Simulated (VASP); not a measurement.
# Sn3TeS2 (R-3m) in VASP: further runs

Runs on Sn3TeS2. Level: PBE. Tasks: single point.

All numbers are computed with VASP 6.6.1; they aren't measurements. Logs are shortened: lines on timing, memory, paths and dates and some standing lists are left out, and cuts for length are marked.

## 1. The cell of the first run

The structure is trigonal, space group R-3m (No. 166). Conventional cell: a = 7.474 Å, b = 7.474 Å, c = 13.032 Å, α = 90.00°, β = 90.00°, γ = 120.00°. Sn (site symmetry 2/m) has 2 S at 2.77 Å and 2 Te at 3.06 Å and 4 Sn at 3.74 Å within 3.8 Å. Within 4.0 Å of Te (site symmetry -3m) lie 6 Sn at 3.06 Å and 2 S at 3.92 Å. S (site symmetry 3m) has 3 Sn at 2.77 Å within 3.7 Å.

The cell was generated, and may not be a known phase.

## 2. Single point, PBE

The input, INCAR:

```
ALGO = Normal
EDIFF = 1E-6
ENCUT = 500
GGA = PE
GGA_COMPAT = False
ISIF = 2
ISMEAR = 0
LASPH = True
LCHARG = False
LREAL = False
LWAVE = False
NBANDS = 39
NELM = 120
PREC = Accurate
SIGMA = 0.15
```

The input, KPOINTS:

```
k-points
0
Gamma
  3 3 3
```

The input, POSCAR:

```
Sn3TeS2
1.0
    3.7369691784      2.1575401611      4.3440464176
   -3.7369691784      2.1575401611      4.3440464176
    0.0000000000     -4.3150803223      4.3440464176
Sn Te S
3 1 2
Direct
    0.0000000000      0.5000000000      0.0000000000
    0.5000000000      0.0000000000      0.0000000000
    0.0000000000      0.0000000000      0.5000000000
    0.0000000000      0.0000000000      0.0000000000
    0.6994429328      0.6994429328      0.6994429328
    0.3005570672      0.3005570672      0.3005570672
```

Potentials or basis: VASP PAW PBE potentials, release 64 (Sn_d, Te, S).

Command:

```
cat potpaw_PBE.64/Sn_d/POTCAR potpaw_PBE.64/Te/POTCAR potpaw_PBE.64/S/POTCAR > POTCAR
mpirun -np 1 vasp_std > vasp.out
```

OUTCAR:

```text
EDIFF = 1E-6
   ENCUT = 500
   GGA = PE
   ISIF = 2
   ISMEAR = 0
   LASPH = True
   LREAL = False
   NELM = 120
   PREC = Accurate

 ion  position               nearest neighbor table
   1  0.000  0.500  0.000-   5 2.77   6 2.77   4 3.06   4 3.06   2 3.74   2 3.74   3 3.74   3 3.74

   2  0.500  0.000  0.000-   5 2.77   6 2.77   4 3.06   4 3.06   1 3.74   1 3.74   3 3.74   3 3.74

   3  0.000  0.000  0.500-   5 2.77   6 2.77   4 3.06   4 3.06   2 3.74   1 3.74   1 3.74   2 3.74

   4  0.000  0.000  0.000-   1 3.06   2 3.06   1 3.06   2 3.06   3 3.06   3 3.06
   5  0.699  0.699  0.699-   1 2.77   2 2.77   3 2.77
   6  0.301  0.301  0.301-   1 2.77   2 2.77   3 2.77

  LATTYP: Found a trigonal (rhomboedric) cell.
 ALAT       =     6.1229614947
 COS(alpha) =     0.2550176719

  Lattice vectors:

 A1 = (   3.7369691784,   2.1575401611,   4.3440464176)
 A2 = (  -3.7369691784,   2.1575401611,   4.3440464176)
 A3 = (   0.0000000000,  -4.3150803223,   4.3440464176)

Analysis of symmetry for initial positions (statically):
=====================================================================
 Subroutine PRICEL returns:
 Original cell was already a primitive cell.

 Routine SETGRP: Setting up the symmetry group for a
 trigonal (rhombohedral) supercell.

 Subroutine GETGRP returns: Found 12 space group operations
 (whereof 12 operations were pure point group operations)
 out of a pool of 12 trial point group operations.

The static configuration has the point symmetry D_3d.

Analysis of symmetry for dynamics (positions and initial velocities):
=====================================================================
 Subroutine PRICEL returns:
 Original cell was already a primitive cell.

 Routine SETGRP: Setting up the symmetry group for a
 trigonal (rhombohedral) supercell.

 Subroutine GETGRP returns: Found 12 space group operations
 (whereof 12 operations were pure point group operations)
 out of a pool of 12 trial point group operations.

The dynamic configuration has the point symmetry D_3d.

 Subroutine INISYM returns: Found 12 space group operations
 (whereof 12 operations are pure point group operations),
 and found     1 'primitive' translations

----------------------------------------------------------------------------------------

                                     Primitive cell

  volume of cell :     210.1474

  direct lattice vectors                    reciprocal lattice vectors
     3.736969178  2.157540161  4.344046418     0.133798267  0.077248465  0.076733373
    -3.736969178  2.157540161  4.344046418    -0.133798267  0.077248465  0.076733373
     0.000000000 -4.315080322  4.344046418     0.000000000 -0.154496931  0.076733373

  length of vectors
     6.122961495  6.122961495  6.122961495     0.172503079  0.172503079  0.172503079

  position of ions in fractional coordinates (direct lattice)
     1.000000000  0.500000000  0.000000000
     0.500000000  1.000000000  0.000000000
     0.000000000  0.000000000  0.500000000
     0.000000000  0.000000000  0.000000000
     0.699442933  0.699442933  0.699442933
     0.300557067  0.300557067  0.300557067

  ion indices of the primitive-cell ions
   primitive index   ion index
                 1           1
                 2           2
                 3           3
                 4           4
                 5           5
                 6           6

----------------------------------------------------------------------------------------

 KPOINTS: k-points

Automatic generation of k-mesh.
 Grid dimensions read from file:
 generate k-points for:    3    3    3

 Generating k-lattice:

  Cartesian coordinates                     Fractional coordinates (reciprocal lattice)
     0.044599422  0.025749488  0.025577791     0.333333333  0.000000000  0.000000000
    -0.044599422  0.025749488  0.025577791     0.000000000  0.333333333  0.000000000
     0.000000000 -0.051498977  0.025577791    -0.000000000 -0.000000000  0.333333333

  Length of vectors
     0.057501026  0.057501026  0.057501026

  Shift w.r.t. Gamma in fractional coordinates (k-lattice)
     0.000000000  0.000000000  0.000000000

 Subroutine IBZKPT returns following result:
 ===========================================

 Found      6 irreducible k-points:

 Following reciprocal coordinates:
            Coordinates               Weight
  0.000000  0.000000  0.000000      1.000000
  0.333333  0.000000  0.000000      6.000000
  0.333333  0.333333 -0.000000      6.000000
 -0.333333  0.333333  0.000000      6.000000
  0.333333  0.333333  0.333333      2.000000
 -0.333333  0.333333  0.333333      6.000000
   k-points           NKPTS =      6   k-points in BZ     NKDIM =      6   number of bands    NBANDS=     39
   number of dos      NEDOS =    301   number of ions     NIONS =      6
   total plane-waves  NPLWV = 110592
   dimension x,y,z NGX =    48 NGY =   48 NGZ =   48
   dimension x,y,z NGXF=    96 NGYF=   96 NGZF=   96
   ions per type =               3   1   2
   NGX,Y,Z   is equivalent  to a cutoff of  13.03, 13.03, 13.03 a.u.
   NGXF,Y,Z  is equivalent  to a cutoff of  26.07, 26.07, 26.07 a.u.
 SYSTEM =  unknown system
   PREC   = accura    normal or accurate (medium, high low for compatibility)
   ISTART =      0    job   : 0-new  1-cont  2-samecut
   ICHARG =      2    charge: 1-file 2-atom 10-const
   ISPIN  =      1    spin polarized calculation?
   LNONCOLLINEAR =      F non collinear calculations
   LSORBIT =      F    spin-orbit coupling
   LASPH  =      T    aspherical Exc in radial PAW
   ENCUT  =  500.0 eV  36.75 Ry    6.06 a.u.  11.16 11.16 11.16*2*pi/ulx,y,z
   NELM   =    120;   NELMIN=  2; NELMDL= -5     # of ELM steps
   EDIFF  = 0.1E-05   stopping-criterion for ELM
   LREAL  =      F    real-space projection
   EDIFFG = 0.1E-04   stopping-criterion for IOM
   NSW    =      0    number of steps for IOM
   IBRION =     -1    ionic relax: 0-MD 1-quasi-New 2-CG
   NFREE  =      0    steps in history (QN), initial steepest desc. (CG)
   ISIF   =      2    stress and relaxation
   ISYM   =      2    0-nonsym 1-usesym 2-fastsym
   POTIM  = 0.5000    time-step for ionic-motion
   TEBEG  =    0.0;   TEEND  =   0.0 temperature during run
   PSTRESS=    0.0 pullay stress
   NELECT =      60.0000    total number of electrons
   NUPDOWN=      -1.0000    fix difference up-down
   EMIN   =  10.00;   EMAX   =-10.00  energy-range for DOS
   EFERMI =   0.00;   METHOD = LEGACY
   ISMEAR =     0;   SIGMA  =   0.15  broadening in eV -4-tet -1-fermi 0-gaus
   EFERMI_NEDOS =   21; number of points for ismear=-14 and -15
   IALGO  =     38    algorithm
   IMIX   =      4    mixing-type and parameters
     AMIX     =   0.40;   BMIX     =  1.00
     AMIX_MAG =   1.60;   BMIX_MAG =  1.00
  volume/ion in A,a.u.               =      35.02       236.36
  Fermi-wavevector in a.u.,A,eV,Ry     =   1.077996  2.037117 15.811000  1.162076
  Thomas-Fermi vector in A             =   2.213923
   LORBIT       =      0    0 simple, 1 ext, 2 COOP (PROOUT), +10 PAW based schemes
   GGA     = PE    functional components
   LHFCALC =     F    Hartree Fock is set to
   AEXX    =    0.0000 exact exchange contribution
   IVDW    =     0    specifies the selected vdW correction
   LEPSILON=     F    determine dielectric tensor
   LRPA    =     F    only Hartree local field effects (RPA)
 non-spin polarized calculation
 Gauss-broadening in eV      SIGMA  =   0.15
  energy-cutoff  :      500.00
  volume of cell :      210.15
 maximum number of plane-waves:      5385
 NGX is ok and might be reduce to    48

 number of electron      60.0000002 magnetization

 Free energy of the ion-electron system (eV)
  ---------------------------------------------------
  ext. energy  EPLUGINS =         0.00000000
  ---------------------------------------------------
  free energy    TOTEN  =       -22.30432619 eV

  energy without entropy =      -22.26734692  energy(sigma->0) =      -22.28583655

 E-fermi :   3.7026     XC(G=0):  -8.2545

 val. band max:        3.6719388719   @ k =  -0.3333   0.3333   0.3333
 cond. band min:       3.7339242027   @ k =  -0.3333   0.3333   0.0000
 fundamental gap:      0.0619853307
 Fermi energy:         3.7025662245

 k-point     1 :       0.0000    0.0000    0.0000
  band No.  band energies     occupation
      1     -17.9572      2.00000
      2     -17.9297      2.00000
      3     -17.9297      2.00000
      4     -17.9264      2.00000
      5     -17.9264      2.00000
      6     -17.8947      2.00000
[... 31 lines left out ...]
     38       8.7976      0.00000
     39       8.7976      0.00000

 k-point     2 :       0.3333    0.0000    0.0000
  band No.  band energies     occupation
      1     -17.9509      2.00000
      2     -17.9348      2.00000
      3     -17.9297      2.00000
      4     -17.9255      2.00000
      5     -17.9177      2.00000
      6     -17.8998      2.00000
[... 31 lines left out ...]
     38       8.7627      0.00000
     39       9.1182      0.00000

 k-point     3 :       0.3333    0.3333   -0.0000
  band No.  band energies     occupation
      1     -17.9493      2.00000
      2     -17.9347      2.00000
      3     -17.9312      2.00000
      4     -17.9253      2.00000
      5     -17.9176      2.00000
      6     -17.9002      2.00000
[... 31 lines left out ...]
     38       8.3721      0.00000
     39       9.1077      0.00000

 k-point     4 :      -0.3333    0.3333    0.0000
  band No.  band energies     occupation
      1     -17.9435      2.00000
      2     -17.9406      2.00000
      3     -17.9307      2.00000
      4     -17.9244      2.00000
      5     -17.9084      2.00000
      6     -17.9079      2.00000
[... 31 lines left out ...]
     38       8.2987      0.00000
     39       9.1171      0.00000

 k-point     5 :       0.3333    0.3333    0.3333
  band No.  band energies     occupation
      1     -17.9531      2.00000
      2     -17.9316      2.00000
      3     -17.9316      2.00000
      4     -17.9258      2.00000
      5     -17.9258      2.00000
      6     -17.8957      2.00000
[... 31 lines left out ...]
     38       8.2037      0.00000
     39       8.2037      0.00000

 k-point     6 :      -0.3333    0.3333    0.3333
  band No.  band energies     occupation
      1     -17.9471      2.00000
      2     -17.9367      2.00000
      3     -17.9313      2.00000
      4     -17.9251      2.00000
      5     -17.9172      2.00000
      6     -17.9007      2.00000
[... 31 lines left out ...]
     38       8.0902      0.00000
     39       8.3000      0.00000

------------------------ aborting loop because EDIFF is reached ----------------------------------------

  FORCE on cell =-STRESS in cart. coord.  units (eV):
  Direction    XX          YY          ZZ          XY          YZ          ZX
  --------------------------------------------------------------------------------------
  -------------------------------------------------------------------------------------
  Total        0.8634708      0.8634708     -0.1300621      0.0000000      0.0000000      0.0000000
  in kB        6.5831554      6.5831554     -0.9916015      0.0000000      0.0000000      0.0000000
  external PRESSURE =       4.0582365 kB  Pullay stress =       0.0000000 kB

 VOLUME and BASIS-vectors are now :
 -----------------------------------------------------------------------------
  energy-cutoff  :      500.00
  volume of cell :      210.15
      direct lattice vectors                 reciprocal lattice vectors
     3.736969178  2.157540161  4.344046418     0.133798267  0.077248465  0.076733373
    -3.736969178  2.157540161  4.344046418    -0.133798267  0.077248465  0.076733373
     0.000000000 -4.315080322  4.344046418     0.000000000 -0.154496931  0.076733373

 POSITION                                       TOTAL-FORCE (eV/Angst)
 -----------------------------------------------------------------------------------
     -1.86848      1.07877      2.17202        -0.000000      0.000000     -0.000000
      1.86848      1.07877      2.17202         0.000000      0.000000     -0.000000
      0.00000     -2.15754      2.17202        -0.000000      0.000000     -0.000000
      0.00000      0.00000      0.00000         0.000000      0.000000     -0.000000
      0.00000     -0.00000      9.11524         0.000000     -0.000000      0.015819
      0.00000     -0.00000      3.91690         0.000000      0.000000     -0.015819
 -----------------------------------------------------------------------------------
    total drift:                                0.000000     -0.000000      0.000000

  FREE ENERGIE OF THE ION-ELECTRON SYSTEM (eV)
  ---------------------------------------------------
  free  energy   TOTEN  =       -22.3043261881 eV

  energy  without entropy=      -22.2673469193  energy(sigma->0) =      -22.28583655
```

It took 91 s on 1 thread of Intel Xeon 8481C, shared host; peak memory 0.33 GiB.

Results:

```yaml
Free_energy: -22.3043 eV
Pressure: 0.4 GPa
Largest_force: 0.016 eV/Å
Band_gap_on_the_k_mesh: 0.06 eV (least direct gap 0.32 eV)
```

Forces in eV/Å, atoms in the order of the input:
```
Sn   0.000  0.000  0.000
Sn   0.000  0.000  0.000
Sn   0.000  0.000  0.000
Te   0.000  0.000  0.000
S    0.000  0.000  0.016
S    0.000  0.000 -0.016
```

Caveat: semilocal functionals underestimate gaps, and a narrow one can read as zero; spin-orbit coupling is left out, which moves the levels of the heavy elements.

## 3. Single point, PBE

This run uses another cell than the first one, of 39.88 Å³/atom.

The input, INCAR:

```
PREC = Accurate
ENCUT = 500
EDIFF = 1E-6
ISMEAR = 0
SIGMA = 0.15
LREAL = F
LASPH = T
NELM = 120
ALGO = Normal
ISIF = 2
LWAVE = F
LCHARG = F
GGA = PE
NBANDS = 39
GGA_COMPAT = F
```

The input, KPOINTS:

```
Automatic mesh
0
Gamma
  3 3 3
```

The input, POSCAR:

```
Sn3TeS2
1.0
    3.2805905234      1.8940498218      6.4183228406
   -3.2805905234      1.8940498218      6.4183228406
    0.0000000000     -3.7880996435      6.4183228406
Sn Te S
3 1 2
Direct
    0.0000000000      0.0000000000      0.5000000000
    0.5000000000      0.0000000000      0.0000000000
    0.0000000000      0.5000000000      0.0000000000
    0.5000000000      0.5000000000      0.5000000000
    0.0551378761      0.0551378761      0.0551378761
    0.9448621239      0.9448621239      0.9448621239
```

Potentials or basis: VASP PAW PBE potentials, release 64 (Sn_d, Te, S).

Command:

```
cat potpaw_PBE.64/Sn_d/POTCAR potpaw_PBE.64/Te/POTCAR potpaw_PBE.64/S/POTCAR > POTCAR
mpirun -np 1 vasp_std > vasp.out
```

OUTCAR:

```text
PREC = Accurate
   ENCUT = 500
   EDIFF = 1E-6
   ISMEAR = 0
   LREAL = F
   LASPH = T
   NELM = 120
   ISIF = 2
   GGA = PE

 ion  position               nearest neighbor table
   1  0.000  0.000  0.500-   5 2.86   6 2.86   2 3.28   3 3.28   3 3.28   2 3.28   4 3.28   4 3.28

   2  0.500  0.000  0.000-   5 2.86   6 2.86   1 3.28   4 3.28   4 3.28   1 3.28   3 3.28   3 3.28

   3  0.000  0.500  0.000-   5 2.86   6 2.86   1 3.28   4 3.28   1 3.28   4 3.28   2 3.28   2 3.28

   4  0.500  0.500  0.500-   2 3.28   3 3.28   2 3.28   3 3.28   1 3.28   1 3.28
   5  0.055  0.055  0.055-   6 2.12   1 2.86   3 2.86   2 2.86
   6  0.945  0.945  0.945-   5 2.12   1 2.86   3 2.86   2 2.86

  LATTYP: Found a trigonal (rhomboedric) cell.
 ALAT       =     7.4528227536
 COS(alpha) =     0.6124814806

  Lattice vectors:

 A1 = (   3.2805905234,   1.8940498218,   6.4183228406)
 A2 = (  -3.2805905234,   1.8940498218,   6.4183228406)
 A3 = (   0.0000000000,  -3.7880996435,   6.4183228406)

Analysis of symmetry for initial positions (statically):
=====================================================================
[... 165 lines left out ...]
 cond. band min:       3.0500194180   @ k =   0.3333  -0.0000  -0.0000
 fundamental gap:      0.0503884728
 Fermi energy:         3.0014464692

 k-point     1 :       0.0000    0.0000    0.0000
  band No.  band energies     occupation
      1     -19.0979      2.00000
      2     -19.0932      2.00000
      3     -19.0932      2.00000
      4     -19.0544      2.00000
      5     -19.0436      2.00000
      6     -19.0288      2.00000
[... 241 lines left out ...]
     38       7.4753      0.00000
     39       8.2090      0.00000

------------------------ aborting loop because EDIFF is reached ----------------------------------------

  FORCE on cell =-STRESS in cart. coord.  units (eV):
  Direction    XX          YY          ZZ          XY          YZ          ZX
  --------------------------------------------------------------------------------------
  -------------------------------------------------------------------------------------
  Total       -0.2548479     -0.2548479      0.0146425      0.0000000      0.0000000      0.0000000
  in kB       -1.7063786     -1.7063786      0.0980415      0.0000000      0.0000000      0.0000000
  external PRESSURE =      -1.1049052 kB  Pullay stress =       0.0000000 kB

 VOLUME and BASIS-vectors are now :
 -----------------------------------------------------------------------------
  energy-cutoff  :      500.00
  volume of cell :      239.29
      direct lattice vectors                 reciprocal lattice vectors
     3.280590523  1.894049822  6.418322841     0.152411585  0.087994869  0.051934647
    -3.280590523  1.894049822  6.418322841    -0.152411585  0.087994869  0.051934647
     0.000000000 -3.788099643  6.418322841     0.000000000 -0.175989739  0.051934647

 POSITION                                       TOTAL-FORCE (eV/Angst)
 -----------------------------------------------------------------------------------
      0.00000     -1.89405      3.20916        -0.000000      0.000000      0.000000
      1.64030      0.94702      3.20916         0.000000      0.000000     -0.000000
     -1.64030      0.94702      3.20916        -0.000000      0.000000      0.000000
      0.00000      0.00000      9.62748         0.000000      0.000000     -0.000000
      0.00000      0.00000      1.06168         0.000000     -0.000000     -0.045393
      0.00000      0.00000     18.19329         0.000000      0.000000      0.045393
 -----------------------------------------------------------------------------------
    total drift:                                0.000000     -0.000000      0.000000

  FREE ENERGIE OF THE ION-ELECTRON SYSTEM (eV)
  ---------------------------------------------------
  free  energy   TOTEN  =       -22.2117800351 eV

  energy  without entropy=      -22.1609649808  energy(sigma->0) =      -22.18637251
```

stdout:

```text
POSCAR found type information on POSCAR SnTeS
 POSCAR found :  3 types and       6 ions
 scaLAPACK will be used
 LDA part: xc-table for (Slater+PW92), standard interpolation
 POSCAR, INCAR and KPOINTS ok, starting setup
 FFT: planning ... GRIDC
 FFT: planning ... GRID_SOFT
 FFT: planning ... GRID
 WAVECAR not read
 entering main loop
```

Wall time 2.9 min (1 thread of Intel Xeon 8481C, shared host); peak memory 0.41 GiB.

Results:

| Item | Value |
| --- | --- |
| Free energy | -22.2118 eV |
| Pressure | -0.1 GPa |
| Largest force | 0.045 eV/Å |
| Band gap on the k mesh | zero (bands 30 and 31 overlap by 0.13 eV) |

Forces in eV/Å, atoms in the order of the input:
```
Sn   0.000  0.000  0.000
Sn   0.000  0.000  0.000
Sn   0.000  0.000  0.000
Te   0.000  0.000  0.000
S    0.000  0.000 -0.045
S    0.000  0.000  0.045
```

Caveat: the k points lie up to 0.38 Å⁻¹ apart; semilocal functionals underestimate gaps, and a narrow one can read as zero; spin-orbit coupling is left out, which moves the levels of the heavy elements.

The gap in the log of VASP goes by the Fermi energy; the results here count the filled bands.